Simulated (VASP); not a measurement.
Wanted: the native input for a VASP 6.6.1 run.

```
Task                   : single point
Functional             : LDA
Potentials or basis    : VASP PAW LDA potentials, release 64 (N)
Cutoff                 : 600 eV
k mesh                 : 2 × 2 × 2
Occupations            : gaussian, width 0.01 eV
Spin                   : no spin polarisation
Dipole correction      : no
Further INCAR settings : ALGO = Normal; EDIFF = 1e-06; NBANDS = 18
```

The structure of N lies in POSCAR:

```
N
1.0
    5.6054090000      0.0000000000      0.0000000000
    0.0000000000      5.6054090000      0.0000000000
    0.0000000000      0.0000000000      5.6054090000
N
4
Direct
    0.4767900000      0.9767900000      0.5232100000
    0.9767900000      0.5232100000      0.4767900000
    0.0232100000      0.0232100000      0.0232100000
    0.5232100000      0.4767900000      0.9767900000
```

One way to write it, as run:

INCAR

```
SYSTEM = N
ALGO = Normal
EDIFF = 1E-6
ENCUT = 600
GGA_COMPAT = .False.
ISIF = 2
ISMEAR = 0
LASPH = .True.
LCHARG = .True.
LELF = .True.
LREAL = .False.
LVHAR = .True.
LWAVE = .False.
NBANDS = 18
NELM = 120
PREC = Accurate
SIGMA = 0.01
```

KPOINTS

```
k-points
0
Gamma
  2 2 2
  0 0 0
```

Potentials or basis: VASP PAW LDA potentials, release 64 (N).

Launch:

```console
$ cat potpaw_LDA.64/N/POTCAR > POTCAR
$ mpirun -np 1 vasp_std > vasp.out
```

It gave:

| Quantity | Value |
| --- | --- |
| Pressure | -4.7 GPa |
| Largest force | 0.393 eV/Å |
| Band gap on the k mesh | zero (bands 10 and 11 overlap by 0.18 eV) |

Caveat: the k points lie up to 0.56 Å⁻¹ apart; the nearest neighbours stand farther apart than a usual bond.

Run time: 20 s on 1 thread of Intel(R) Xeon(R) Processor (Emerald Rapids), with other jobs on the host, peak memory 0.23 GiB.
